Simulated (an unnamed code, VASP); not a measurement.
## One calculation of TaCd, two programs

INCAR

```
ALGO = Normal ; EDIFF = 1E-8
ENCUT = 470 ; GGA_COMPAT = False
ISIF = 2 ; ISMEAR = -1
LASPH = True ; LCHARG = False
LEFG = True ; LREAL = False
LWAVE = False ; NBANDS = 24
NELM = 120 ; PREC = Accurate
SIGMA = 0.03
```

Contents of KPOINTS:

```
k-points
0
Gamma
  13 13 13
```

Contents of POSCAR:

```
TaCd
1.0
    1.4175686074     -0.8184336170      5.1546810766
    0.0000000000      1.6368672342      5.1546810766
   -1.4175686074     -0.8184336170      5.1546810766
Cd Ta
1 1
Direct
    0.0000000000      0.0000000000      0.0000000000
    0.5000000000      0.5000000000      0.5000000000
```

Input for the unnamed code:

```yaml
crystal:
  lattice:
    - [1.4175686074, -0.818433617, 5.1546810766]
    - [0.0, 1.6368672342, 5.1546810766]
    - [-1.4175686074, -0.818433617, 5.1546810766]
  atoms:
    - { symbol: Cd, position: [0.0, 0.0, 0.0] }
    - { symbol: Ta, position: [0.5, 0.5, 0.5] }
kpoints:
  mp_grid: { grid: [13, 13, 13] }
scf:
  occupations: { method: fermi_dirac, width: 0.03 }
hamiltonian:
  xc: lda
  pseudopotentials: { kind: paw }
output:
  forces: true
  stress: true
  eigenvalues: true
  efg: { contact_densities: true }
```

Change from the starting cell: z stretched by +3 % at fixed volume, PAW files.

Alike in both runs: task electric field gradients; functional LDA; k mesh 13 × 13 × 13; occupations fermi-dirac, width 0.03 eV; no spin polarisation.

```csv
,VASP,unnamed code
version,VASP 6.6.1,unnamed code
potentials or method,"VASP PAW LDA potentials, release 64 (Cd_sv_GW, Ta_sv_GW)","PAW with the unnamed code's default frozen-core files, scalar-relativistic"
plane-wave cutoff (eV),470,420
valence electrons in the cell,33,33
```

```csv
,VASP,unnamed code,unnamed code less VASP
size of Vzz on the site where it differs most (V/Å²),235.8,275.9,+40.07
```

LDA's correlation is that of Perdew and Zunger in VASP and of Perdew and Wang (1992) in the unnamed code.

Neither program's run includes spin-orbit coupling.

Time and hardware:

- unnamed code: 26 s of wall time on 1 thread of an Intel Xeon at 2.5 GHz (Skylake/Cascade Lake), started by `dft run input.yaml --threads 1 --pin off --max-ram 2048MiB --backend cpu --events-out ev --progress --plain --runs-dir out`.

Each run was timed once on a shared host, so it is rough. A run may also have computed things that aren't shown. The unnamed code was a development build.
